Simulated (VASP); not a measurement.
A run of VASP 6.6.1:

File INCAR:

```
ALGO = Normal
DIPOL = 0.5 0.5 0.327
EDIFF = 1E-6
ENCUT = 400
GGA_COMPAT = F
IDIPOL = 3
ISIF = 2
ISMEAR = 1
LASPH = T
LCHARG = F
LDIPOL = T
LREAL = F
LWAVE = F
NBANDS = 36
NELM = 120
NELMDL = -8
PREC = Accurate
SIGMA = 0.1
```

File KPOINTS:

```
k-points
0
Gamma
  14 14 1
```

Contents of POSCAR:

```
W
1.0
    2.7159738462      0.0000000004      0.0000000000
   -0.9053246482      2.5606446873      0.0000000000
    0.0000000000      0.0000000000     28.3029086603
W
4
Direct
    0.0000000000      0.0000000000      0.2119923458
    0.5000000000      0.5000000000      0.2876006032
    0.0000000000      0.0000000000      0.3659550491
    0.5000000000      0.5000000000      0.4438749325
```

Potentials or basis: VASP PAW LDA potentials, release 64 (W_sv).

Launch:

```bash
$ cat potpaw_LDA.64/W_sv/POTCAR > POTCAR
$ mpirun -np 1 vasp_std > vasp.out
```

Hardware: 1 thread of Intel Xeon 8481C, on a shared host.

Question: Estimate the wall time of this run.

Answer: It took 9.3 min on 1 thread of Intel Xeon 8481C, on a shared host, peak memory 0.32 GiB. Counts: scf iterations 29, k points 57.
